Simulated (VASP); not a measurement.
# P (R-3m) in VASP: further runs

The runs below take P through single point, with PBE.

Everything below comes from runs of VASP 6.6.1. Logs are shortened: lines on timing, memory, paths and dates and some standing lists are left out, and cuts for length are marked.

## (1) The cell of the first run

It takes space group R-3m (No. 166, trigonal). The conventional cell has a = 3.464 Å, b = 3.464 Å, c = 9.025 Å, α = 90.00°, β = 90.00°, γ = 120.00°. Within 3.1 Å of P (site symmetry 3m) lie 6 P at 2.31 to 2.72 Å.

## (2) Single point, PBE (15.63 Å³/atom)

File INCAR:

```
SYSTEM = P
PREC     = Accurate       ! precision mode
ENCUT    = 520            ! plane-wave cutoff, eV
EDIFF    = 1E-6           ! SCF threshold, eV
ISMEAR   = 0              ! smearing method
SIGMA    = 0.1            ! smearing width, eV
LREAL    = .False.        ! projectors in reciprocal space
LASPH    = .True.         ! aspherical terms in the spheres
NELM     = 80             ! most SCF steps
ALGO     = Normal         ! electronic algorithm
ISIF     = 2              ! what is computed and relaxed
LWAVE    = .False.        ! write WAVECAR
LCHARG   = .False.        ! write CHGCAR
GGA      = PE             ! functional
NBANDS   = 12             ! bands
```

File KPOINTS:

```
regular mesh
0
Gamma
  18 18 18
  0 0 0
```

File POSCAR:

```
P
1.0
    1.7317720135      0.9998390382      3.0084052234
   -1.7317720135      0.9998390382      3.0084052234
    0.0000000000     -1.9996780764      3.0084052234
P
2
Direct
    0.2309102711      0.2309102711      0.2309102711
    0.7690897289      0.7690897289      0.7690897289
```

Potentials or basis: VASP PAW PBE potentials, release 64 (P).

On the command line:

```bash
cat potpaw_PBE.64/P/POTCAR > POTCAR
mpirun -np 1 vasp_std > vasp.out
```

OUTCAR:

```text
SYSTEM = P
   PREC = Accurate
   ENCUT = 520
   EDIFF = 1E-6
   ISMEAR = 0
   LREAL = .False.
   LASPH = .True.
   NELM = 80
   ISIF = 2
   GGA = PE

 ion  position               nearest neighbor table
   1  0.231  0.231  0.231-   2 2.31   2 2.31   2 2.31   2 2.72   2 2.72   2 2.72
   2  0.769  0.769  0.769-   1 2.31   1 2.31   1 2.31   1 2.72   1 2.72   1 2.72

  LATTYP: Found a trigonal (rhomboedric) cell.
 ALAT       =     3.6123696374
 COS(alpha) =     0.5403502133

  Lattice vectors:

 A1 = (   1.7317720135,   0.9998390382,   3.0084052234)
 A2 = (  -1.7317720135,   0.9998390382,   3.0084052234)
 A3 = (   0.0000000000,  -1.9996780764,   3.0084052234)

Analysis of symmetry for initial positions (statically):
=====================================================================
 Subroutine PRICEL returns:
 Original cell was already a primitive cell.

 Routine SETGRP: Setting up the symmetry group for a
 trigonal (rhombohedral) supercell.

 Subroutine GETGRP returns: Found 12 space group operations
 (whereof 12 operations were pure point group operations)
 out of a pool of 12 trial point group operations.

The static configuration has the point symmetry D_3d.

Analysis of symmetry for dynamics (positions and initial velocities):
=====================================================================
 Subroutine PRICEL returns:
 Original cell was already a primitive cell.

 Routine SETGRP: Setting up the symmetry group for a
 trigonal (rhombohedral) supercell.

 Subroutine GETGRP returns: Found 12 space group operations
 (whereof 12 operations were pure point group operations)
 out of a pool of 12 trial point group operations.

The dynamic configuration has the point symmetry D_3d.

 Subroutine INISYM returns: Found 12 space group operations
 (whereof 12 operations are pure point group operations),
 and found     1 'primitive' translations

----------------------------------------------------------------------------------------

                                     Primitive cell

  volume of cell :      31.2542

  direct lattice vectors                    reciprocal lattice vectors
     1.731772014  0.999839038  3.008405223     0.288721608  0.166693498  0.110800676
    -1.731772014  0.999839038  3.008405223    -0.288721608  0.166693498  0.110800676
     0.000000000 -1.999678076  3.008405223     0.000000000 -0.333386996  0.110800676

  length of vectors
     3.612369637  3.612369637  3.612369637     0.351317063  0.351317063  0.351317063

  position of ions in fractional coordinates (direct lattice)
     0.230910271  0.230910271  0.230910271
     0.769089729  0.769089729  0.769089729

  ion indices of the primitive-cell ions
   primitive index   ion index
                 1           1
                 2           2

----------------------------------------------------------------------------------------

 KPOINTS: regular mesh

Automatic generation of k-mesh.
 Grid dimensions read from file:
 generate k-points for:   18   18   18

 Generating k-lattice:

  Cartesian coordinates                     Fractional coordinates (reciprocal lattice)
     0.016040089  0.009260750  0.006155593     0.055555556  0.000000000 -0.000000000
    -0.016040089  0.009260750  0.006155593     0.000000000  0.055555556 -0.000000000
     0.000000000 -0.018521500  0.006155593    -0.000000000 -0.000000000  0.055555556

  Length of vectors
     0.019517615  0.019517615  0.019517615

  Shift w.r.t. Gamma in fractional coordinates (k-lattice)
     0.000000000  0.000000000  0.000000000

 Subroutine IBZKPT returns following result:
 ===========================================

 Found    580 irreducible k-points:

 Following reciprocal coordinates:
            Coordinates               Weight
  0.000000  0.000000  0.000000      1.000000
  0.055556 -0.000000  0.000000      6.000000
  0.111111 -0.000000  0.000000      6.000000
  0.166667  0.000000 -0.000000      6.000000
  0.222222 -0.000000  0.000000      6.000000
  0.277778 -0.000000  0.000000      6.000000
[... 16 lines left out ...]
 -0.277778  0.055556  0.000000     12.000000
 -0.222222  0.055556  0.000000     12.000000
 [... further k-points ...]
   k-points           NKPTS =    580   k-points in BZ     NKDIM =    580   number of bands    NBANDS=     12
   number of dos      NEDOS =    301   number of ions     NIONS =      2
   total plane-waves  NPLWV =  21952
   dimension x,y,z NGX =    28 NGY =   28 NGZ =   28
   dimension x,y,z NGXF=    56 NGYF=   56 NGZF=   56
   ions per type =               2
   NGX,Y,Z   is equivalent  to a cutoff of  12.89, 12.89, 12.89 a.u.
   NGXF,Y,Z  is equivalent  to a cutoff of  25.77, 25.77, 25.77 a.u.
 SYSTEM =  P
   PREC   = accura    normal or accurate (medium, high low for compatibility)
   ISTART =      0    job   : 0-new  1-cont  2-samecut
   ICHARG =      2    charge: 1-file 2-atom 10-const
   ISPIN  =      1    spin polarized calculation?
   LNONCOLLINEAR =      F non collinear calculations
   LSORBIT =      F    spin-orbit coupling
   LASPH  =      T    aspherical Exc in radial PAW
   ENCUT  =  520.0 eV  38.22 Ry    6.18 a.u.   6.72  6.72  6.72*2*pi/ulx,y,z
   NELM   =     80;   NELMIN=  2; NELMDL= -5     # of ELM steps
   EDIFF  = 0.1E-05   stopping-criterion for ELM
   LREAL  =      F    real-space projection
   EDIFFG = 0.1E-04   stopping-criterion for IOM
   NSW    =      0    number of steps for IOM
   IBRION =     -1    ionic relax: 0-MD 1-quasi-New 2-CG
   NFREE  =      0    steps in history (QN), initial steepest desc. (CG)
   ISIF   =      2    stress and relaxation
   ISYM   =      2    0-nonsym 1-usesym 2-fastsym
   POTIM  = 0.5000    time-step for ionic-motion
   TEBEG  =    0.0;   TEEND  =   0.0 temperature during run
   PSTRESS=    0.0 pullay stress
   NELECT =      10.0000    total number of electrons
   NUPDOWN=      -1.0000    fix difference up-down
   EMIN   =  10.00;   EMAX   =-10.00  energy-range for DOS
   EFERMI =   0.00;   METHOD = LEGACY
   ISMEAR =     0;   SIGMA  =   0.10  broadening in eV -4-tet -1-fermi 0-gaus
   EFERMI_NEDOS =   21; number of points for ismear=-14 and -15
   IALGO  =     38    algorithm
   IMIX   =      4    mixing-type and parameters
     AMIX     =   0.40;   BMIX     =  1.00
     AMIX_MAG =   1.60;   BMIX_MAG =  1.00
  volume/ion in A,a.u.               =      15.63       105.46
  Fermi-wavevector in a.u.,A,eV,Ry     =   1.119710  2.115944 17.058296  1.253749
  Thomas-Fermi vector in A             =   2.256351
   LORBIT       =      0    0 simple, 1 ext, 2 COOP (PROOUT), +10 PAW based schemes
   GGA     = PE    functional components
   LHFCALC =     F    Hartree Fock is set to
   AEXX    =    0.0000 exact exchange contribution
   IVDW    =     0    specifies the selected vdW correction
   LEPSILON=     F    determine dielectric tensor
   LRPA    =     F    only Hartree local field effects (RPA)
 non-spin polarized calculation
 Gauss-broadening in eV      SIGMA  =   0.10
  energy-cutoff  :      520.00
  volume of cell :       31.25
 maximum number of plane-waves:       862
   NGX = 13   NGY = 13   NGZ = 13

 number of electron      10.0000001 magnetization

 Free energy of the ion-electron system (eV)
  ---------------------------------------------------
  ext. energy  EPLUGINS =         0.00000000
  ---------------------------------------------------
  free energy    TOTEN  =       -10.64590379 eV

  energy without entropy =      -10.64419889  energy(sigma->0) =      -10.64505134

 E-fermi :   9.3008     XC(G=0): -10.9178

 val. band max:        9.2803247281   @ k =  -0.4444   0.0556   0.0000
 cond. band min:       9.3071083419   @ k =   0.5000   0.3889   0.3333
 fundamental gap:      0.0267836138
 Fermi energy:         9.3007692689

 k-point     1 :       0.0000    0.0000    0.0000
  band No.  band energies     occupation
      1      -7.3082      2.00000
      2       6.2464      2.00000
      3       6.4030      2.00000
      4       6.4586      2.00000
      5       6.4586      2.00000
      6      11.1141      0.00000
      7      12.2942      0.00000
      8      12.2942      0.00000
      9      14.8378      0.00000
     10      14.8378      0.00000
     11      16.0011      0.00000
     12      16.1805      0.00000

 k-point     2 :       0.0556   -0.0000    0.0000
  band No.  band energies     occupation
      1      -7.2576      2.00000
      2       5.3851      2.00000
      3       6.3887      2.00000
      4       6.4280      2.00000
      5       7.1251      2.00000
      6      11.2248      0.00000
      7      12.2598      0.00000
      8      12.2766      0.00000
      9      14.5193      0.00000
     10      14.5443      0.00000
     11      15.3096      0.00000
     12      16.7539      0.00000

 k-point     3 :       0.1111   -0.0000    0.0000
  band No.  band energies     occupation
      1      -7.1057      2.00000
      2       4.3063      2.00000
      3       6.3283      2.00000
      4       6.3452      2.00000
      5       7.6847      2.00000
      6      11.3892      0.00000
      7      12.0445      0.00000
      8      12.2477      0.00000
      9      13.9426      0.00000
     10      14.3045      0.00000
     11      15.0311      0.00000
     12      17.8358      0.00000

 k-point     4 :       0.1667    0.0000   -0.0000
  band No.  band energies     occupation
      1      -6.8533      2.00000
      2       3.1612      2.00000
      3       6.2313      2.00000
      4       6.2588      2.00000
      5       8.0635      2.00000
      6      11.2848      0.00000
      7      11.5761      0.00000
      8      12.0186      0.00000
      9      13.9335      0.00000
     10      14.5741      0.00000
     11      14.9864      0.00000
     12      19.0922      0.00000

 k-point     5 :       0.2222   -0.0000    0.0000
  band No.  band energies     occupation
      1      -6.5017      2.00000
      2       1.9986      2.00000
      3       6.1098      2.00000
      4       6.2060      2.00000
      5       8.3082      2.00000
      6      10.8834      0.00000
      7      11.0110      0.00000
      8      11.5382      0.00000
      9      14.6448      0.00000
     10      15.1857      0.00000
     11      15.2070      0.00000
     12      20.4570      0.00000
[... 228 lines left out ...]
      1      -4.6002      2.00000
      2      -1.6117      2.00000
      3       5.3402      2.00000
      4       6.5444      2.00000
      5       8.0256      2.00000
      6       9.4069      0.13329
      7       9.7283      0.00000
      8      10.9176      0.00000
      9      17.0804      0.00000
     10      17.9392      0.00000
     11      19.9325      0.00000
     12      21.8420      0.00000

 k-point    22 :      -0.3333    0.0556    0.0000
  band No.  band energies     occupation
      1      -5.2527      2.00000
      2      -0.6129      2.00000
      3       5.3620      2.00000
      4       6.6181      2.00000
      5       8.1170      2.00000
      6       9.6924      0.00000
      7       9.8163      0.00000
      8      11.2208      0.00000
      9      16.1795      0.00000
     10      16.7478      0.00000
     11      18.6586      0.00000
     12      22.6145      0.00000

 k-point    23 :      -0.2778    0.0556    0.0000
  band No.  band energies     occupation
      1      -5.8261      2.00000
      2       0.4578      2.00000
      3       5.4291      2.00000
      4       6.6483      2.00000
      5       8.1884      2.00000
      6      10.0238      0.00000
      7      10.1740      0.00000
      8      11.5367      0.00000
      9      15.3891      0.00000
     10      15.7666      0.00000
     11      17.4478      0.00000
     12      21.5690      0.00000

 k-point    24 :      -0.2222    0.0556    0.0000
  band No.  band energies     occupation
      1      -6.3084      2.00000
      2       1.5735      2.00000
      3       5.5442      2.00000
      4       6.6567      2.00000
      5       8.1714      2.00000
      6      10.4532      0.00000
      7      10.7120      0.00000
      8      11.8181      0.00000
      9      14.5567      0.00000
     10      15.2468      0.00000
     11      16.3454      0.00000
     12      20.1829      0.00000

 [... further k-points ...]

------------------------ aborting loop because EDIFF is reached ----------------------------------------

  FORCE on cell =-STRESS in cart. coord.  units (eV):
  Direction    XX          YY          ZZ          XY          YZ          ZX
  --------------------------------------------------------------------------------------
  -------------------------------------------------------------------------------------
  Total        0.2501567      0.2501567      0.2931973      0.0000000     -0.0000000      0.0000000
  in kB       12.8237314     12.8237314     15.0301111      0.0000000     -0.0000000      0.0000000
  external PRESSURE =      13.5591913 kB  Pullay stress =       0.0000000 kB

 VOLUME and BASIS-vectors are now :
 -----------------------------------------------------------------------------
  energy-cutoff  :      520.00
  volume of cell :       31.25
      direct lattice vectors                 reciprocal lattice vectors
     1.731772014  0.999839038  3.008405223     0.288721608  0.166693498  0.110800676
    -1.731772014  0.999839038  3.008405223    -0.288721608  0.166693498  0.110800676
     0.000000000 -1.999678076  3.008405223     0.000000000 -0.333386996  0.110800676

 POSITION                                       TOTAL-FORCE (eV/Angst)
 -----------------------------------------------------------------------------------
      0.00000      0.00000      2.08401         0.000000      0.000000     -0.038023
      0.00000      0.00000      6.94120         0.000000     -0.000000      0.038023
 -----------------------------------------------------------------------------------
    total drift:                                0.000000     -0.000000      0.000000

  FREE ENERGIE OF THE ION-ELECTRON SYSTEM (eV)
  ---------------------------------------------------
  free  energy   TOTEN  =       -10.6459037896 eV

  energy  without entropy=      -10.6441988887  energy(sigma->0) =      -10.64505134
```

It took 2.4 min on 1 thread of Intel Xeon 6975P-C (Granite Rapids), shared host; peak memory 0.28 GiB.

What came out:

```
Free energy            : -10.6459 eV
Pressure               : 1.4 GPa
Largest force          : 0.038 eV/Å
Band gap on the k mesh : zero (bands 5 and 6 overlap by 0.99 eV)
```

Forces on the atoms (eV/Å):
```
P    0.000  0.000 -0.038
P    0.000  0.000  0.038
```

## (3) Single point, PBE (16.59 Å³/atom)

This run uses another cell than the first one, of 16.59 Å³/atom.

File INCAR:

```
  ALGO = Normal
  EDIFF = 1E-7
  ENCUT = 520
  GGA = PE
  ISIF = 2
  ISMEAR = 0
  LASPH = T
  LCHARG = F
  LREAL = F
  LWAVE = F
  NBANDS = 12
  NELM = 60
  PREC = Accurate
  SIGMA = 0.1
```

File KPOINTS:

```
k-points
0
Gamma
  18 18 18
```

File POSCAR:

```
P
1.0
    1.7477655278      1.0090728980      3.1362951019
   -1.7477655278      1.0090728980      3.1362951019
    0.0000000000     -2.0181457960      3.1362951019
P
2
Direct
    0.2277518738      0.2277518738      0.2277518738
    0.7722481262      0.7722481262      0.7722481262
```

Potentials or basis: VASP PAW PBE potentials, release 64 (P).

On the command line:

```bash
cat potpaw_PBE.64/P/POTCAR > POTCAR
mpirun -np 1 vasp_std > vasp.out
```

It took 3 min on 1 thread of Intel Xeon 6975P-C (Granite Rapids), shared host; peak memory 0.29 GiB.

Results (log left out):

- Free energy: -10.6472 eV
- Pressure: -1.5 GPa
- Largest force: 0.040 eV/Å
- Band gap on the k mesh: zero (bands 5 and 6 overlap by 0.70 eV)

Forces in eV/Å, atoms in the order of the input:
```
P    0.000  0.000 -0.040
P    0.000  0.000  0.040
```

Stress tensor (GPa, compression positive):
```
-1.62  0.00  0.00
 0.00 -1.62  0.00
 0.00  0.00 -1.36
```

Levels at points of the mesh, in eV from the Fermi level:
```
           k point  band 3  band 4  band 5  band 6  band 7  band 8
(0.00, 0.00, 0.00)   -3.01   -2.86   -2.86    1.37    2.65    2.65
(0.50, 0.00, 0.00)   -3.72   -3.22   -0.67   -0.23    0.20    0.49
(0.50, 0.50, 0.00)   -6.78   -5.31   -5.24    0.25    5.95    7.25
(0.50, 0.50, 0.50)   -2.76   -2.76   -0.17   -0.17   -0.05    2.11
```

(Part 1 of 2 ends here.)

The gap in the log of VASP goes by the Fermi energy; the results here count the filled bands.